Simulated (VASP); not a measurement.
Runs of VASP 6.6.1 on NbP. The structure is that of space group Pm-3m (No. 221), or close to it. The cells are those of the table. 

```tsv
task	level	cell	k mesh	cutoff (eV)	gap on the mesh (eV)	pressure (GPa)
single point	r2SCAN+rVV10	a = 3.101 Å, 2 atoms	8 × 8 × 8	550	none	(a)
single point	r2SCAN+rVV10	a = 3.101 Å, 2 atoms	10 × 10 × 10	550	none	0.1
single point	PBEsol	a = 3.080 Å, 2 atoms	6 × 6 × 6	500	none	-0.2
relaxation of cell and atoms	PBEsol	relaxed from a = 3.182 Å, 2 atoms	6 × 6 × 6	500	none	0.0
```

Alike in all rows: potentials or basis VASP PAW PBE potentials, release 64 (Nb_sv, P); no spin polarisation; smearing fermi-dirac 0.03 eV.

Fill in the values left out.

(a) -0.1.

Caveats: the PAW data sets were made with another functional, which shifts forces and pressure a little.

A k mesh can miss the band edges, and the runs leave out spin-orbit coupling on Nb.

A gap of «none» marks levels without a gap at the run's occupations.

Cost: 4 timed runs behind this (inputs of 2 atoms) needed 7 s to 2.3 min of wall time each, on one MPI rank of Intel Xeon (Emerald Rapids) or Intel Xeon 8481C. For example: PBEsol single point, 7 s; PBEsol cell relaxation, 48 s. This isn't a like-for-like benchmark. The hosts were shared, so the times are rough.
